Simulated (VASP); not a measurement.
# Cu (Im-3m) in VASP: further runs

The runs below take Cu through single point, relaxation of cell and atoms, with PBEsol.

Everything below comes from runs of VASP 6.6.1. Logs are shortened: lines on timing, memory, paths and dates and some standing lists are left out, and cuts for length are marked.

### Step 1. The cell of the first run

Symmetry: Im-3m, No. 229, cubic system. The conventional cell has a = 3.026 Å, b = 3.026 Å, c = 3.026 Å, α = 90.00°, β = 90.00°, γ = 90.00°. Cu (site symmetry m-3m) has 14 Cu at 2.62 to 3.03 Å within 3.5 Å.

### Step 2. Single point, PBEsol

Contents of INCAR:

```
PREC = Accurate
ENCUT = 520
EDIFF = 1E-6
ISMEAR = 0
SIGMA = 0.1
LREAL = False
LASPH = True
NELM = 60
ALGO = Normal
ISIF = 2
LWAVE = False
LCHARG = False
GGA = PS
NBANDS = 12
```

Contents of KPOINTS:

```
regular mesh
0
Gamma
  8 8 8
```

Contents of POSCAR:

```
Cu
1.0
   -1.5131282789      1.5131282789      1.5131282789
    1.5131282789     -1.5131282789      1.5131282789
    1.5131282789      1.5131282789     -1.5131282789
Cu
1
Direct
    0.0000000000      0.0000000000      0.0000000000
```

Potentials or basis: VASP PAW PBE potentials, release 64 (Cu).

Run with:

```console
cat potpaw_PBE.64/Cu/POTCAR > POTCAR
mpirun -np 1 vasp_std > vasp.out
```

OUTCAR:

```text
PREC = Accurate
   ENCUT = 520
   EDIFF = 1E-6
   ISMEAR = 0
   LREAL = False
   LASPH = True
   NELM = 60
   ISIF = 2
   GGA = PS

 ion  position               nearest neighbor table
   1  0.000  0.000  0.000-

  LATTYP: Found a body centered cubic cell.
 ALAT       =     3.0262565578

  Lattice vectors:

 A1 = (  -1.5131282789,   1.5131282789,   1.5131282789)
 A2 = (   1.5131282789,  -1.5131282789,   1.5131282789)
 A3 = (   1.5131282789,   1.5131282789,  -1.5131282789)

Analysis of symmetry for initial positions (statically):
=====================================================================
 Subroutine PRICEL returns:
 Original cell was already a primitive cell.

 Routine SETGRP: Setting up the symmetry group for a
 body centered cubic supercell.

 Subroutine GETGRP returns: Found 48 space group operations
 (whereof 48 operations were pure point group operations)
 out of a pool of 48 trial point group operations.

The static configuration has the point symmetry O_h .

Analysis of symmetry for dynamics (positions and initial velocities):
=====================================================================
 Subroutine PRICEL returns:
 Original cell was already a primitive cell.

 Routine SETGRP: Setting up the symmetry group for a
 body centered cubic supercell.

 Subroutine GETGRP returns: Found 48 space group operations
 (whereof 48 operations were pure point group operations)
 out of a pool of 48 trial point group operations.

The dynamic configuration has the point symmetry O_h .

 Subroutine INISYM returns: Found 48 space group operations
 (whereof 48 operations are pure point group operations),
 and found     1 'primitive' translations

----------------------------------------------------------------------------------------

                                     Primitive cell

  volume of cell :      13.8576

  direct lattice vectors                    reciprocal lattice vectors
    -1.513128279  1.513128279  1.513128279     0.000000000  0.330441250  0.330441250
     1.513128279 -1.513128279  1.513128279     0.330441250  0.000000000  0.330441250
     1.513128279  1.513128279 -1.513128279     0.330441250  0.330441250  0.000000000

  length of vectors
     2.620815057  2.620815057  2.620815057     0.467314497  0.467314497  0.467314497

  position of ions in fractional coordinates (direct lattice)
     0.000000000  0.000000000  0.000000000

  ion indices of the primitive-cell ions
   primitive index   ion index
                 1           1

----------------------------------------------------------------------------------------

 KPOINTS: regular mesh

Automatic generation of k-mesh.
 Grid dimensions read from file:
 generate k-points for:    8    8    8

 Generating k-lattice:

  Cartesian coordinates                     Fractional coordinates (reciprocal lattice)
     0.000000000  0.041305156  0.041305156     0.125000000  0.000000000  0.000000000
     0.041305156  0.000000000  0.041305156     0.000000000  0.125000000  0.000000000
     0.041305156  0.041305156  0.000000000     0.000000000  0.000000000  0.125000000

  Length of vectors
     0.058414312  0.058414312  0.058414312

  Shift w.r.t. Gamma in fractional coordinates (k-lattice)
     0.000000000  0.000000000  0.000000000

 Subroutine IBZKPT returns following result:
 ===========================================

 Found     29 irreducible k-points:

 Following reciprocal coordinates:
            Coordinates               Weight
  0.000000  0.000000  0.000000      1.000000
  0.125000  0.000000  0.000000     12.000000
  0.250000  0.000000  0.000000     12.000000
  0.375000  0.000000  0.000000     12.000000
  0.500000  0.000000  0.000000      6.000000
  0.125000  0.125000  0.000000     24.000000
[... 16 lines left out ...]
 -0.250000  0.250000  0.250000      6.000000
 -0.375000  0.375000  0.250000     24.000000
 [... further k-points ...]
   k-points           NKPTS =     29   k-points in BZ     NKDIM =     29   number of bands    NBANDS=     12
   number of dos      NEDOS =    301   number of ions     NIONS =      1
   total plane-waves  NPLWV =   8000
   dimension x,y,z NGX =    20 NGY =   20 NGZ =   20
   dimension x,y,z NGXF=    40 NGYF=   40 NGZF=   40
   ions per type =               1
   NGX,Y,Z   is equivalent  to a cutoff of  12.69, 12.69, 12.69 a.u.
   NGXF,Y,Z  is equivalent  to a cutoff of  25.37, 25.37, 25.37 a.u.
 SYSTEM =  unknown system
   PREC   = accura    normal or accurate (medium, high low for compatibility)
   ISTART =      0    job   : 0-new  1-cont  2-samecut
   ICHARG =      2    charge: 1-file 2-atom 10-const
   ISPIN  =      1    spin polarized calculation?
   LNONCOLLINEAR =      F non collinear calculations
   LSORBIT =      F    spin-orbit coupling
   LASPH  =      T    aspherical Exc in radial PAW
   ENCUT  =  520.0 eV  38.22 Ry    6.18 a.u.   4.87  4.87  4.87*2*pi/ulx,y,z
   NELM   =     60;   NELMIN=  2; NELMDL= -5     # of ELM steps
   EDIFF  = 0.1E-05   stopping-criterion for ELM
   LREAL  =      F    real-space projection
   EDIFFG = 0.1E-04   stopping-criterion for IOM
   NSW    =      0    number of steps for IOM
   IBRION =     -1    ionic relax: 0-MD 1-quasi-New 2-CG
   NFREE  =      0    steps in history (QN), initial steepest desc. (CG)
   ISIF   =      2    stress and relaxation
   ISYM   =      2    0-nonsym 1-usesym 2-fastsym
   POTIM  = 0.5000    time-step for ionic-motion
   TEBEG  =    0.0;   TEEND  =   0.0 temperature during run
   PSTRESS=    0.0 pullay stress
   NELECT =      11.0000    total number of electrons
   NUPDOWN=      -1.0000    fix difference up-down
   EMIN   =  10.00;   EMAX   =-10.00  energy-range for DOS
   EFERMI =   0.00;   METHOD = LEGACY
   ISMEAR =     0;   SIGMA  =   0.10  broadening in eV -4-tet -1-fermi 0-gaus
   EFERMI_NEDOS =   21; number of points for ismear=-14 and -15
   IALGO  =     38    algorithm
   IMIX   =      4    mixing-type and parameters
     AMIX     =   0.40;   BMIX     =  1.00
     AMIX_MAG =   1.60;   BMIX_MAG =  1.00
  volume/ion in A,a.u.               =      13.86        93.52
  Fermi-wavevector in a.u.,A,eV,Ry     =   1.515805  2.864456 31.261624  2.297665
  Thomas-Fermi vector in A             =   2.625280
   LORBIT       =      0    0 simple, 1 ext, 2 COOP (PROOUT), +10 PAW based schemes
   GGA     = PS    functional components
   LHFCALC =     F    Hartree Fock is set to
   AEXX    =    0.0000 exact exchange contribution
   IVDW    =     0    specifies the selected vdW correction
   LEPSILON=     F    determine dielectric tensor
   LRPA    =     F    only Hartree local field effects (RPA)
 non-spin polarized calculation
 Gauss-broadening in eV      SIGMA  =   0.10
  energy-cutoff  :      520.00
  volume of cell :       13.86
 maximum number of plane-waves:       384
   NGX =  9   NGY =  9   NGZ =  9

 number of electron      10.9999985 magnetization

 Free energy of the ion-electron system (eV)
  ---------------------------------------------------
  ext. energy  EPLUGINS =         0.00000000
  ---------------------------------------------------
  free energy    TOTEN  =        -4.05655310 eV

  energy without entropy =       -4.05042710  energy(sigma->0) =       -4.05349010

 E-fermi :   5.6595     XC(G=0): -12.0060

 val. band max:        5.6592567303   @ k =   0.3750   0.1250   0.0000
 cond. band min:       5.7770354461   @ k =   0.2500   0.2500   0.0000
 fundamental gap:      0.1177787158
 Fermi energy:         5.6594994112

 k-point     1 :       0.0000    0.0000    0.0000
  band No.  band energies     occupation
      1      -2.6458      2.00000
      2       2.9256      2.00000
      3       2.9256      2.00000
      4       2.9256      2.00000
      5       3.7302      2.00000
      6       3.7302      2.00000
      7      29.0810      0.00000
      8      29.0810      0.00000
      9      29.0810      0.00000
     10      30.4513      0.00000
     11      30.4513      0.00000
     12      30.4513      0.00000

 k-point     2 :       0.1250    0.0000    0.0000
  band No.  band energies     occupation
      1      -2.1131      2.00000
      2       2.8426      2.00000
      3       2.9188      2.00000
      4       3.1038      2.00000
      5       3.6602      2.00000
      6       3.7370      2.00000
      7      23.9803      0.00000
      8      26.9669      0.00000
      9      27.3644      0.00000
     10      27.7308      0.00000
     11      28.8982      0.00000
     12      30.2962      0.00000

 k-point     3 :       0.2500    0.0000    0.0000
  band No.  band energies     occupation
      1      -0.6258      2.00000
      2       2.6453      2.00000
      3       2.8923      2.00000
      4       3.5619      2.00000
      5       3.6080      2.00000
      6       3.7600      2.00000
      7      17.7394      0.00000
      8      24.1660      0.00000
      9      24.1752      0.00000
     10      26.2171      0.00000
     11      27.8395      0.00000
     12      32.1652      0.00000

 k-point     4 :       0.3750    0.0000    0.0000
  band No.  band energies     occupation
      1       1.0003      2.00000
      2       2.4524      2.00000
      3       3.5191      2.00000
      4       3.7214      2.00000
      5       3.7927      2.00000
      6       4.0684      2.00000
      7      12.3200      0.00000
      8      21.9903      0.00000
      9      22.3559      0.00000
     10      25.3273      0.00000
     11      27.3358      0.00000
     12      35.1764      0.00000

 k-point     5 :       0.5000    0.0000    0.0000
  band No.  band energies     occupation
      1       1.3699      2.00000
      2       2.3738      2.00000
      3       3.6896      2.00000
      4       3.8092      2.00000
      5       4.2957      2.00000
      6       5.3530      1.99999
      7       9.1089      0.00000
      8      21.1986      0.00000
      9      21.7314      0.00000
     10      25.0401      0.00000
     11      27.2071      0.00000
     12      36.7846      0.00000
[... 228 lines left out ...]
      1       2.4038      2.00000
      2       2.4038      2.00000
      3       2.5187      2.00000
      4       3.8637      2.00000
      5       3.8637      2.00000
      6      10.1306      0.00000
      7      10.1306      0.00000
      8      11.1345      0.00000
      9      25.0437      0.00000
     10      26.2294      0.00000
     11      26.2294      0.00000
     12      30.2292      0.00000

 k-point    22 :       0.2500    0.2500    0.2500
  band No.  band energies     occupation
      1       2.4267      2.00000
      2       2.4267      2.00000
      3       2.4267      2.00000
      4       3.8255      2.00000
      5       3.8255      2.00000
      6      11.4770      0.00000
      7      11.4770      0.00000
      8      11.4770      0.00000
      9      11.8603      0.00000
     10      41.0401      0.00000
     11      41.0403      0.00000
     12      41.0403      0.00000

 k-point    23 :      -0.2500    0.2500    0.2500
  band No.  band energies     occupation
      1       1.0078      2.00000
      2       2.7891      2.00000
      3       3.1729      2.00000
      4       3.1729      2.00000
      5       3.5468      2.00000
      6       4.3519      2.00000
      7      18.6308      0.00000
      8      18.6308      0.00000
      9      20.5591      0.00000
     10      20.9682      0.00000
     11      34.6310      0.00000
     12      34.6310      0.00000

 k-point    24 :      -0.3750    0.3750    0.2500
  band No.  band energies     occupation
      1       1.8920      2.00000
      2       2.4167      2.00000
      3       3.1836      2.00000
      4       3.4224      2.00000
      5       3.9809      2.00000
      6       5.9143      0.00031
      7      13.9461      0.00000
      8      16.6971      0.00000
      9      19.6432      0.00000
     10      22.4483      0.00000
     11      30.3493      0.00000
     12      33.4391      0.00000

 [... further k-points ...]

------------------------ aborting loop because EDIFF is reached ----------------------------------------

  FORCE on cell =-STRESS in cart. coord.  units (eV):
  Direction    XX          YY          ZZ          XY          YZ          ZX
  --------------------------------------------------------------------------------------
  -------------------------------------------------------------------------------------
  Total       -1.6745648     -1.6745648     -1.6745648      0.0000000      0.0000000     -0.0000000
  in kB     -193.6088963   -193.6088963   -193.6088963      0.0000000      0.0000000     -0.0000000
  external PRESSURE =    -193.6088963 kB  Pullay stress =       0.0000000 kB

 VOLUME and BASIS-vectors are now :
 -----------------------------------------------------------------------------
  energy-cutoff  :      520.00
  volume of cell :       13.86
      direct lattice vectors                 reciprocal lattice vectors
    -1.513128279  1.513128279  1.513128279     0.000000000  0.330441250  0.330441250
     1.513128279 -1.513128279  1.513128279     0.330441250  0.000000000  0.330441250
     1.513128279  1.513128279 -1.513128279     0.330441250  0.330441250  0.000000000

 POSITION                                       TOTAL-FORCE (eV/Angst)
 -----------------------------------------------------------------------------------
      0.00000      0.00000      0.00000        -0.000000     -0.000000     -0.000000
 -----------------------------------------------------------------------------------
    total drift:                                0.000000     -0.000000      0.000000

  FREE ENERGIE OF THE ION-ELECTRON SYSTEM (eV)
  ---------------------------------------------------
  free  energy   TOTEN  =        -4.0565530995 eV

  energy  without entropy=       -4.0504271020  energy(sigma->0) =       -4.05349010
```

It took 5.5 s on 1 thread of AMD EPYC 9R45 (Zen 5), shared host; peak memory 0.09 GiB.

Results:

```yaml
Free_energy: -4.0566 eV
Pressure: -19.4 GPa
```

Caveat: the k points lie up to 0.37 Å⁻¹ apart; the PAW data sets were made with another functional, which shifts forces and pressure a little.

### Step 3. Single point, PBEsol

This run uses another cell than the first one, of 11.35 Å³/atom, 0.819 times its volume.

Contents of INCAR:

```
ALGO     = Normal         # electronic algorithm
EDIFF    = 1E-7           # SCF threshold, eV
ENCUT    = 520            # plane-wave cutoff, eV
GGA      = PS             # functional
ISIF     = 2              # what is computed and relaxed
ISMEAR   = 0              # smearing method
LASPH    = T              # aspherical terms in the spheres
LCHARG   = F              # write CHGCAR
LREAL    = F              # projectors in reciprocal space
LWAVE    = F              # write WAVECAR
NBANDS   = 12             # bands
NELM     = 80             # most SCF steps
PREC     = Accurate       # precision mode
SIGMA    = 0.1            # smearing width, eV
```

Contents of KPOINTS:

```
k-points
0
Gamma
  10 10 10
```

Contents of POSCAR:

```
Cu
1.0
   -1.4155292766      1.4155292766      1.4155292766
    1.4155292766     -1.4155292766      1.4155292766
    1.4155292766      1.4155292766     -1.4155292766
Cu
1
Direct
    0.0000000000      0.0000000000      0.0000000000
```

Potentials or basis: VASP PAW PBE potentials, release 64 (Cu).

Run with:

```console
cat potpaw_PBE.64/Cu/POTCAR > POTCAR
mpirun -np 1 vasp_std > vasp.out
```

Run time: 7.1 s. Hardware: 1 thread of AMD EPYC 9R45 (Zen 5), shared host; peak memory 0.08 GiB.

Results (log left out):

```
Free energy : -4.2488 eV
Pressure    : 0.7 GPa
```

Levels at points of the mesh, in eV from the Fermi level:
```tsv
k point	band 3	band 4	band 5	band 6	band 7	band 8	band 9	band 10
(0.00, 0.00, 0.00)	-3.28	-3.28	-2.20	-2.20	25.40	25.40	25.40	29.31
(0.50, 0.00, 0.00)	-2.25	-2.09	-1.43	-0.76	4.51	17.77	17.96	21.78
(0.50, 0.50, 0.50)	-1.61	-1.61	-1.61	8.29	8.29	8.29	13.85	13.85
```

Caveat: the PAW data sets were made with another functional, which shifts forces and pressure a little.

### Step 4. Relaxation of cell and atoms, PBEsol

Contents of INCAR:

```
SYSTEM = Cu
  ALGO = Normal
  EDIFF = 1E-6
  EDIFFG = -0.05
  ENCUT = 600
  GGA = PS
  IBRION = 2
  ISIF = 3
  ISMEAR = 0
  LASPH = .True.
  LCHARG = .False.
  LREAL = .False.
  LWAVE = .False.
  NELM = 80
  NSW = 80
  PREC = Accurate
  SIGMA = 0.1
```

Contents of KPOINTS:

```
k-points
0
Gamma
  10 10 10
  0 0 0
```

Contents of POSCAR:

```
Cu
1.0
   -1.5131282789      1.5131282789      1.5131282789
    1.5131282789     -1.5131282789      1.5131282789
    1.5131282789      1.5131282789     -1.5131282789
Cu
1
Direct
    0.0000000000      0.0000000000      0.0000000000
```

Run with:

```console
cat potpaw_PBE.64/Cu/POTCAR > POTCAR
mpirun -np 1 vasp_std > vasp.out
```

It took 20 s on 1 thread of AMD EPYC 9R45 (Zen 5), shared host; peak memory 0.12 GiB.

The run converged. Its results:

```yaml
Free_energy: -4.2505 eV
Relaxed_volume: 11.40 Å³/atom
Relaxed_cell: a = 2.455 Å, b = 2.455 Å, c = 2.455 Å, α = 109.47°, β = 109.47°, γ = 109.47°
Space_group_after_relaxing_to_0.05_Å: Im-3m (No. 229)
Energy_gained_by_relaxing: 181.1 meV/atom
Ionic_steps: 3
Pressure_after_relaxing: 0.0 GPa
```

Step by step:
```tsv
step	energy change (eV)	largest force (eV/Å)	pressure (GPa)	volume (Å³)
1	0.0000	0.0000	-19.23	13.86
2	-0.1624	0.0000	10.30	10.78
3	-0.1811	0.0000	-0.05	11.40
```

Final structure:
```cif
data_structure
_symmetry_space_group_name_H-M 'P 1'
_symmetry_Int_Tables_number 1
_cell_length_a 2.4554
_cell_length_b 2.4554
_cell_length_c 2.4554
_cell_angle_alpha 109.471
_cell_angle_beta 109.471
_cell_angle_gamma 109.471
_cell_volume 11.40
loop_
_atom_site_label
_atom_site_type_symbol
_atom_site_fract_x
_atom_site_fract_y
_atom_site_fract_z
_atom_site_occupancy
Cu1 Cu 0.00000 0.00000 0.00000 1
```

Levels at points of the mesh, in eV from the Fermi level:
```
           k point  band 4  band 5  band 6  band 7  band 8  band 9
(0.00, 0.00, 0.00)   -3.27   -2.19   -2.19   25.36   25.36   25.36
(0.50, 0.00, 0.00)   -2.08   -1.42   -0.75    4.48   17.73   17.91
(0.50, 0.50, 0.50)   -1.60   -1.60    8.28    8.28    8.28   13.82
```

Caveat: the volume moved by over 15 % at a fixed basis, so the end points are rough; the PAW data sets were made with another functional, which shifts forces and pressure a little.

(Continued in part 2 of 2.)
